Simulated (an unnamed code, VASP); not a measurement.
# ZrHCl4 in VASP and in the unnamed code

```
Zr H Cl
1.0
     4.36739    0.00000    0.00000
     0.00000    4.36739    0.00000
     0.00000    0.00000    6.51091
Zr H Cl
1 1 4
Direct
  0.00000 0.00000 0.00000
  0.50000 0.50000 0.50000
  0.50000 0.00000 0.76681
  0.00000 0.50000 0.23319
  0.50000 0.00000 0.23319
  0.00000 0.50000 0.76681
```

Change from the starting cell: species swapped into the Na4TeSe type (P4/mmm, No. 123).

Alike in both runs: task relaxation of cell and atoms; functional PBE; k mesh 8 × 8 × 6; occupations gaussian, width 0.1 eV; no spin polarisation.

|  | VASP | unnamed code |
| --- | --- | --- |
| version | VASP 6.6.1 | unnamed code |
| potentials or method | VASP PAW PBE potentials, release 64 (Zr_sv, H, Cl) | scalar-relativistic, plane waves, PAW |
| plane-wave cutoff (eV) | 600 | 420 |
| valence electrons in the cell | 41 | 41 |

|  | VASP | unnamed code | unnamed code less VASP |
| --- | --- | --- | --- |
| gap on the k mesh at the Fermi level, each at its own relaxed structure (eV) | none | none | - |
| relaxed volume (Å³/atom) | 20.69 | 20.74 | +0.050 |
| relaxed length of the cell vector where the two differ most in proportion (Å) | 6.507 | 6.518 | +0.0108 |

A gap of «none» marks a metal or a gap that the smearing closes.

Time and hardware:

|  | VASP | unnamed code |
| --- | --- | --- |
| wall time | not given | 43 s |
| run on | 1 core | 1 thread |
| processor | Intel Xeon Platinum 8259CL (Skylake/Cascade Lake) | Arm Neoverse V2 |
| launch command | `mpirun -np 1 vasp_std > vasp.out` | `dft run input.yaml --threads 1 --pin off --max-ram 2560MiB --backend cpu --events-out ev --progress --plain --runs-dir out` |

Each time is that of a single run on a host shared with other jobs, which can slow it. The unnamed code's time covers its whole relaxation, of 4 steps. The unnamed code was a development build.
